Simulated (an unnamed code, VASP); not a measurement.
Two plane-wave programs on FeCo

```
Fe Co
1.0
     2.84488    0.00000    0.00000
     0.00000    2.84488    0.00000
     0.00000    0.00000    2.84488
Fe Co
1 1
Direct
  0.50000 0.50000 0.50000
  0.00000 0.00000 0.00000
```

Alike in both runs: task relaxation of cell and atoms; functional LDA; k mesh 14 × 14 × 14; occupations gaussian, width 0.1 eV; collinear spin.

|  | VASP | unnamed code |
| --- | --- | --- |
| version | VASP 6.6.1 | unnamed code |
| potentials or method | VASP PAW LDA potentials, release 64 (Fe, Co) | scalar-relativistic, plane waves, PAW |
| plane-wave cutoff (eV) | 600 | 420 |
| valence electrons in the cell | 17 | 33 |

The unnamed code gave:

* gap on the k mesh at the Fermi level, each at its own relaxed structure (eV): none
* net moment per atom (μB): 2.16
* size of the moment on the site where the two differ most (μB): 1.75
* relaxed volume (Å³/atom): 10.56
* relaxed length of the cell vector where the two differ most in proportion (Å): 2.764

Question: Which values does VASP return?

Answer: gap on the k mesh at the Fermi level, each at its own relaxed structure (eV): none; net moment per atom (μB): 2.13; size of the moment on the site where the two differ most (μB): 1.69; relaxed volume (Å³/atom): 10.52; relaxed length of the cell vector where the two differ most in proportion (Å): 2.760.

LDA's correlation is that of Perdew and Zunger in VASP and of Perdew and Wang (1992) in the unnamed code. Site moments also hang on the region over which each program counts them. A gap of «none» marks a metal or a gap that the smearing closes. VASP's potentials hold 17 valence electrons a cell and the unnamed code's 33, so a difference there can come from the potentials and not from the codes.

Time and hardware:

|  | VASP | unnamed code |
| --- | --- | --- |
| wall time | not given | 44 s |
| run on | 1 core | 1 thread |
| processor | virtual AMD Turin | Intel Xeon 6975P-C (Granite Rapids) |
| launch command | `mpirun -np 1 vasp_std > vasp.out` | `dft run input.yaml --threads 1 --pin off --max-ram 2560MiB --backend cpu --events-out ev --progress --plain --runs-dir out` |

Each run was timed once on a shared host, so it is rough. The unnamed code's time covers its whole relaxation, of 8 steps. The unnamed code was a development build. These times show the scale of the cost.
